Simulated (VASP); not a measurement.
# BeAl4Tl2 (Pm) in VASP: single point with PBE

Aim: the single point of BeAl4Tl2 with PBE.

Everything below comes from runs of VASP 6.6.1. Logs are shortened: lines on timing, memory, paths and dates and some standing lists are left out, and cuts for length are marked.

## Step 1: The cell of the first run

The structure is monoclinic, space group Pm (No. 6). The conventional cell has a = 5.435 Å, b = 3.997 Å, c = 7.415 Å, α = 90.00°, β = 103.13°, γ = 90.00°. Be (site symmetry m) has 6 Al at 2.46 to 2.54 Å and 1 Tl at 2.94 Å within 3.3 Å. Within 3.3 Å of Al (site symmetry m) lie 2 Be at 2.49 Å and 6 Al at 2.78 to 2.92 Å and 1 Tl at 2.98 Å. Within 3.3 Å of Al (site symmetry m) lie 1 Be at 2.54 Å and 5 Al at 2.81 to 2.95 Å and 1 Tl at 3.00 Å. Within 3.3 Å of Al (site symmetry m) lie 2 Be at 2.46 Å and 6 Al at 2.81 to 2.94 Å and 2 Tl at 3.23 Å. Within 3.3 Å of Al (site symmetry m) lie 1 Be at 2.51 Å and 5 Al at 2.78 to 2.95 Å and 4 Tl at 3.11 to 3.29 Å. Tl (site symmetry m) has 1 Be at 2.94 Å and 5 Al at 3.00 to 3.23 Å and 6 Tl at 3.53 to 4.00 Å within 4.0 Å. Within 4.2 Å of Tl (site symmetry m) lie 9 Al at 2.98 to 4.11 Å and 6 Tl at 3.53 to 4.00 Å and 2 Be at 3.84 Å.

## Step 2: Single point, PBE (22.41 Å³/atom)

INCAR

```
SYSTEM = BeAl4Tl2
PREC = Accurate
ENCUT = 600
EDIFF = 1E-6
ISMEAR = 0
SIGMA = 0.1
LREAL = .FALSE.
LASPH = .TRUE.
NELM = 120
ALGO = Normal
ISIF = 2
LWAVE = .FALSE.
LCHARG = .FALSE.
GGA = PE
NBANDS = 29
GGA_COMPAT = .FALSE.
```

KPOINTS

```
regular mesh
0
G
  6 8 6
  0 0 0
```

POSCAR

```
BeAl4Tl2
1.0
    5.4102235701      0.0000000000     -0.5209966705
    0.0000000000      3.9970069004      0.0000000000
   -0.9839839421      0.0000000000      7.3495354238
Be Al Tl
1 4 2
Direct
    0.9259976828      0.0000000000      0.5068564748
    0.6470813220      0.5000000000      0.4450323190
    0.2639903837      0.0000000000      0.3206529412
    0.1965966529      0.5000000000      0.5706236856
    0.5954269103      0.0000000000      0.6953229794
    0.1594841929      0.0000000000      0.9050202109
    0.7114228555      0.5000000000      0.0564913892
```

Potentials or basis: VASP PAW PBE potentials, release 64 (Be, Al, Tl_d).

Launch:

```bash
$ cat potpaw_PBE.64/Be/POTCAR potpaw_PBE.64/Al/POTCAR potpaw_PBE.64/Tl_d/POTCAR > POTCAR
$ mpirun -np 1 vasp_std > vasp.out
```

OUTCAR:

```text
SYSTEM = BeAl4Tl2
   PREC = Accurate
   ENCUT = 600
   EDIFF = 1E-6
   ISMEAR = 0
   LREAL = .FALSE.
   LASPH = .TRUE.
   NELM = 120
   ISIF = 2
   GGA = PE

 ion  position               nearest neighbor table
   1  0.926  0.000  0.507-   4 2.46   4 2.46   2 2.49   2 2.49   5 2.51   3 2.54   6 2.94
   2  0.647  0.500  0.445-   1 2.49   1 2.49   5 2.78   5 2.78   4 2.81   3 2.88   3 2.88   4 2.92
                             7 2.98
   3  0.264  0.000  0.321-   1 2.54   4 2.81   4 2.81   2 2.88   2 2.88   5 2.95   6 3.00
   4  0.197  0.500  0.571-   1 2.46   1 2.46   3 2.81   3 2.81   2 2.81   2 2.92   5 2.94   5 2.94
                             6 3.23   6 3.23
   5  0.595  0.000  0.695-   1 2.51   2 2.78   2 2.78   4 2.94   4 2.94   3 2.95   6 3.11   6 3.12
                             7 3.29   7 3.29
   6  0.159  0.000  0.905-   1 2.94   3 3.00   5 3.11   5 3.12   4 3.23   4 3.23   7 3.53   7 3.53
                             7 3.57   7 3.57
   7  0.711  0.500  0.056-   2 2.98   5 3.29   5 3.29   6 3.53   6 3.53   6 3.57   6 3.57

  LATTYP: Found a simple monoclinic cell.
 ALAT       =     5.4352512922
 B/A-ratio  =     0.7353858516
 C/A-ratio  =     1.3642630733
 COS(beta)  =    -0.2270961587

  Lattice vectors:

 A1 = (   5.4102235701,   0.0000000000,  -0.5209966705)
 A2 = (   0.0000000000,   3.9970069004,   0.0000000000)
 A3 = (  -0.9839839421,   0.0000000000,   7.3495354238)

Analysis of symmetry for initial positions (statically):
=====================================================================
 Subroutine PRICEL returns:
 Original cell was already a primitive cell.

 Routine SETGRP: Setting up the symmetry group for a
 simple monoclinic supercell.

 Subroutine GETGRP returns: Found  2 space group operations
 (whereof  2 operations were pure point group operations)
 out of a pool of  4 trial point group operations.

The static configuration has the point symmetry C_1h.

Analysis of symmetry for dynamics (positions and initial velocities):
=====================================================================
 Subroutine PRICEL returns:
 Original cell was already a primitive cell.

 Routine SETGRP: Setting up the symmetry group for a
 simple monoclinic supercell.

 Subroutine GETGRP returns: Found  2 space group operations
 (whereof  2 operations were pure point group operations)
 out of a pool of  4 trial point group operations.

The dynamic configuration has the point symmetry C_1h.

 Subroutine INISYM returns: Found  2 space group operations
 (whereof  2 operations are pure point group operations),
 and found     1 'primitive' translations

----------------------------------------------------------------------------------------

                                     Primitive cell

  volume of cell :     156.8824

  direct lattice vectors                    reciprocal lattice vectors
     5.410223570  0.000000000 -0.520996670     0.187249418  0.000000000  0.025069669
     0.000000000  3.997006900  0.000000000     0.000000000  0.250187209  0.000000000
    -0.983983942  0.000000000  7.349535424     0.013273808  0.000000000  0.137840170

  length of vectors
     5.435251292  3.997006900  7.415112632     0.188920176  0.250187209  0.138477820

  position of ions in fractional coordinates (direct lattice)
     0.925997683  0.000000000  0.506856475
     0.647081322  0.500000000  0.445032319
     0.263990384  0.000000000  0.320652941
     0.196596653  0.500000000  0.570623686
     0.595426910  0.000000000  0.695322979
     0.159484193  0.000000000  0.905020211
     0.711422855  0.500000000  0.056491389

  ion indices of the primitive-cell ions
   primitive index   ion index
                 1           1
                 2           2
                 3           3
                 4           4
                 5           5
                 6           6
                 7           7

----------------------------------------------------------------------------------------

 KPOINTS: regular mesh

Automatic generation of k-mesh.
 Grid dimensions read from file:
 generate k-points for:    6    8    6

 Generating k-lattice:

  Cartesian coordinates                     Fractional coordinates (reciprocal lattice)
     0.031208236  0.000000000  0.004178278     0.166666667  0.000000000  0.000000000
     0.000000000  0.031273401  0.000000000     0.000000000  0.125000000  0.000000000
     0.002212301  0.000000000  0.022973362    -0.000000000  0.000000000  0.166666667

  Length of vectors
     0.031486696  0.031273401  0.023079637

  Shift w.r.t. Gamma in fractional coordinates (k-lattice)
     0.000000000  0.000000000  0.000000000

 Subroutine IBZKPT returns following result:
 ===========================================

 Found    100 irreducible k-points:

 Following reciprocal coordinates:
            Coordinates               Weight
  0.000000  0.000000  0.000000      1.000000
  0.166667  0.000000  0.000000      2.000000
  0.333333  0.000000  0.000000      2.000000
  0.500000  0.000000  0.000000      1.000000
  0.000000  0.125000  0.000000      2.000000
  0.166667  0.125000  0.000000      4.000000
[... 16 lines left out ...]
  0.333333  0.000000  0.166667      2.000000
  0.500000  0.000000  0.166667      2.000000
 [... further k-points ...]
   k-points           NKPTS =    100   k-points in BZ     NKDIM =    100   number of bands    NBANDS=     29
   number of dos      NEDOS =    301   number of ions     NIONS =      7
   total plane-waves  NPLWV =  92160
   dimension x,y,z NGX =    48 NGY =   32 NGZ =   60
   dimension x,y,z NGXF=    96 NGYF=   64 NGZF=  120
   ions per type =               1   4   2
   NGX,Y,Z   is equivalent  to a cutoff of  14.68, 13.31, 13.45 a.u.
   NGXF,Y,Z  is equivalent  to a cutoff of  29.36, 26.62, 26.90 a.u.
 SYSTEM =  BeAl4Tl2
   PREC   = accura    normal or accurate (medium, high low for compatibility)
   ISTART =      0    job   : 0-new  1-cont  2-samecut
   ICHARG =      2    charge: 1-file 2-atom 10-const
   ISPIN  =      1    spin polarized calculation?
   LNONCOLLINEAR =      F non collinear calculations
   LSORBIT =      F    spin-orbit coupling
   LASPH  =      T    aspherical Exc in radial PAW
   ENCUT  =  600.0 eV  44.10 Ry    6.64 a.u.  10.86  7.98 14.81*2*pi/ulx,y,z
   NELM   =    120;   NELMIN=  2; NELMDL= -5     # of ELM steps
   EDIFF  = 0.1E-05   stopping-criterion for ELM
   LREAL  =      F    real-space projection
   EDIFFG = 0.1E-04   stopping-criterion for IOM
   NSW    =      0    number of steps for IOM
   IBRION =     -1    ionic relax: 0-MD 1-quasi-New 2-CG
   NFREE  =      0    steps in history (QN), initial steepest desc. (CG)
   ISIF   =      2    stress and relaxation
   ISYM   =      2    0-nonsym 1-usesym 2-fastsym
   POTIM  = 0.5000    time-step for ionic-motion
   TEBEG  =    0.0;   TEEND  =   0.0 temperature during run
   PSTRESS=    0.0 pullay stress
   NELECT =      40.0000    total number of electrons
   NUPDOWN=      -1.0000    fix difference up-down
   EMIN   =  10.00;   EMAX   =-10.00  energy-range for DOS
   EFERMI =   0.00;   METHOD = LEGACY
   ISMEAR =     0;   SIGMA  =   0.10  broadening in eV -4-tet -1-fermi 0-gaus
   EFERMI_NEDOS =   21; number of points for ismear=-14 and -15
   IALGO  =     38    algorithm
   IMIX   =      4    mixing-type and parameters
     AMIX     =   0.40;   BMIX     =  1.00
     AMIX_MAG =   1.60;   BMIX_MAG =  1.00
  volume/ion in A,a.u.               =      22.41       151.24
  Fermi-wavevector in a.u.,A,eV,Ry     =   1.038094  1.961713 14.662174  1.077639
  Thomas-Fermi vector in A             =   2.172562
   LORBIT       =      0    0 simple, 1 ext, 2 COOP (PROOUT), +10 PAW based schemes
   GGA     = PE    functional components
   LHFCALC =     F    Hartree Fock is set to
   AEXX    =    0.0000 exact exchange contribution
   IVDW    =     0    specifies the selected vdW correction
   LEPSILON=     F    determine dielectric tensor
   LRPA    =     F    only Hartree local field effects (RPA)
 non-spin polarized calculation
 Gauss-broadening in eV      SIGMA  =   0.10
  energy-cutoff  :      600.00
  volume of cell :      156.88
 maximum number of plane-waves:      5266
 NGX is ok and might be reduce to    48
   NGX = 21   NGY = 15   NGZ = 29

 number of electron      40.0000004 magnetization

 Free energy of the ion-electron system (eV)
  ---------------------------------------------------
  ext. energy  EPLUGINS =         0.00000000
  ---------------------------------------------------
  free energy    TOTEN  =       -21.34800121 eV

  energy without entropy =      -21.33864573  energy(sigma->0) =      -21.34332347

 E-fermi :   5.5031     XC(G=0):  -9.4527

 val. band max:        5.4713467073   @ k =  -0.0000   0.2500   0.3333
 cond. band min:       5.5084133390   @ k =   0.5000   0.5000   0.0000
 fundamental gap:      0.0370666317
 Fermi energy:         5.5030729033

 k-point     1 :       0.0000    0.0000    0.0000
  band No.  band energies     occupation
      1      -6.0490      2.00000
      2      -6.0223      2.00000
      3      -5.9483      2.00000
      4      -5.9092      2.00000
      5      -5.8697      2.00000
      6      -5.8580      2.00000
[... 21 lines left out ...]
     28       9.1274      0.00000
     29       9.5384      0.00000

 k-point     2 :       0.1667    0.0000    0.0000
  band No.  band energies     occupation
      1      -6.0314      2.00000
      2      -6.0095      2.00000
      3      -5.9830      2.00000
      4      -5.9408      2.00000
      5      -5.8523      2.00000
      6      -5.8354      2.00000
[... 21 lines left out ...]
     28       9.3866      0.00000
     29       9.7933      0.00000

 k-point     3 :       0.3333    0.0000    0.0000
  band No.  band energies     occupation
      1      -6.0190      2.00000
      2      -5.9943      2.00000
      3      -5.9758      2.00000
      4      -5.9736      2.00000
      5      -5.8703      2.00000
      6      -5.8642      2.00000
[... 21 lines left out ...]
     28       9.5172      0.00000
     29       9.7067      0.00000

 k-point     4 :       0.5000    0.0000    0.0000
  band No.  band energies     occupation
      1      -6.0311      2.00000
      2      -6.0076      2.00000
      3      -5.9309      2.00000
      4      -5.9271      2.00000
      5      -5.9133      2.00000
      6      -5.9122      2.00000
[... 21 lines left out ...]
     28       9.5549      0.00000
     29       9.8533      0.00000

 k-point     5 :       0.0000    0.1250    0.0000
  band No.  band energies     occupation
      1      -6.0376      2.00000
      2      -6.0265      2.00000
      3      -5.9512      2.00000
      4      -5.9156      2.00000
      5      -5.8745      2.00000
      6      -5.8538      2.00000
[... 21 lines left out ...]
     28       9.7742      0.00000
     29       9.9433      0.00000
[... 510 lines left out ...]
     28       9.6317      0.00000
     29       9.9870      0.00000

 k-point    22 :       0.1667    0.0000    0.1667
  band No.  band energies     occupation
      1      -6.0315      2.00000
      2      -6.0095      2.00000
      3      -5.9780      2.00000
      4      -5.9425      2.00000
      5      -5.8518      2.00000
      6      -5.8351      2.00000
[... 21 lines left out ...]
     28      10.0050      0.00000
     29      10.3851      0.00000

 k-point    23 :       0.3333    0.0000    0.1667
  band No.  band energies     occupation
      1      -6.0148      2.00000
      2      -5.9946      2.00000
      3      -5.9768      2.00000
      4      -5.9737      2.00000
      5      -5.8700      2.00000
      6      -5.8642      2.00000
[... 21 lines left out ...]
     28      10.1074      0.00000
     29      10.4142      0.00000

 k-point    24 :       0.5000    0.0000    0.1667
  band No.  band energies     occupation
      1      -6.0294      2.00000
      2      -6.0068      2.00000
      3      -5.9308      2.00000
      4      -5.9270      2.00000
      5      -5.9134      2.00000
      6      -5.9123      2.00000
[... 21 lines left out ...]
     28       9.6525      0.00000
     29      10.0285      0.00000

 [... further k-points ...]
[... 5 lines left out ...]
  --------------------------------------------------------------------------------------
  -------------------------------------------------------------------------------------
  Total       -2.1104473     -2.0503710     -2.0158611      0.0000000      0.0000000     -0.0019400
  in kB      -21.5531521    -20.9396162    -20.5871803      0.0000000      0.0000000     -0.0198129
  external PRESSURE =     -21.0266495 kB  Pullay stress =       0.0000000 kB

 VOLUME and BASIS-vectors are now :
 -----------------------------------------------------------------------------
  energy-cutoff  :      600.00
  volume of cell :      156.88
      direct lattice vectors                 reciprocal lattice vectors
     5.410223570  0.000000000 -0.520996670     0.187249418  0.000000000  0.025069669
     0.000000000  3.997006900  0.000000000     0.000000000  0.250187209  0.000000000
    -0.983983942  0.000000000  7.349535424     0.013273808  0.000000000  0.137840170

 POSITION                                       TOTAL-FORCE (eV/Angst)
 -----------------------------------------------------------------------------------
      4.51112      0.00000      3.24272        -0.001627      0.000000     -0.004187
      3.06295      1.99850      2.93365         0.001704      0.000000      0.003035
      1.11273      0.00000      2.21911         0.006799      0.000000     -0.007776
      0.50215      1.99850      4.09139        -0.000058      0.000000      0.003108
      2.53721      0.00000      4.80009        -0.004337      0.000000      0.001238
     -0.02768      0.00000      6.56839        -0.000790      0.000000     -0.000567
      3.79337      1.99850      0.04454        -0.001692      0.000000      0.005150
 -----------------------------------------------------------------------------------
    total drift:                                0.000059      0.000000      0.000696

  FREE ENERGIE OF THE ION-ELECTRON SYSTEM (eV)
  ---------------------------------------------------
  free  energy   TOTEN  =       -21.3480012140 eV

  energy  without entropy=      -21.3386457288  energy(sigma->0) =      -21.34332347
```

Wall time 14 min (1 thread of Intel Xeon 8259CL, shared host); peak memory 0.62 GiB.

What came out:

- Free energy: -21.3480 eV
- Pressure: -2.1 GPa
- Largest force: 0.010 eV/Å
- Band gap on the k mesh: zero (bands 20 and 21 overlap by 2.07 eV)

Forces in eV/Å, atoms in the order of the input:
```
Be  -0.002  0.000 -0.004
Al   0.002  0.000  0.003
Al   0.007  0.000 -0.008
Al   0.000  0.000  0.003
Al  -0.004  0.000  0.001
Tl  -0.001  0.000 -0.001
Tl  -0.002  0.000  0.005
```

Caveat: spin-orbit coupling is left out, which moves the levels of the heavy elements.

The gap in the log of VASP goes by the Fermi energy; the results here count the filled bands.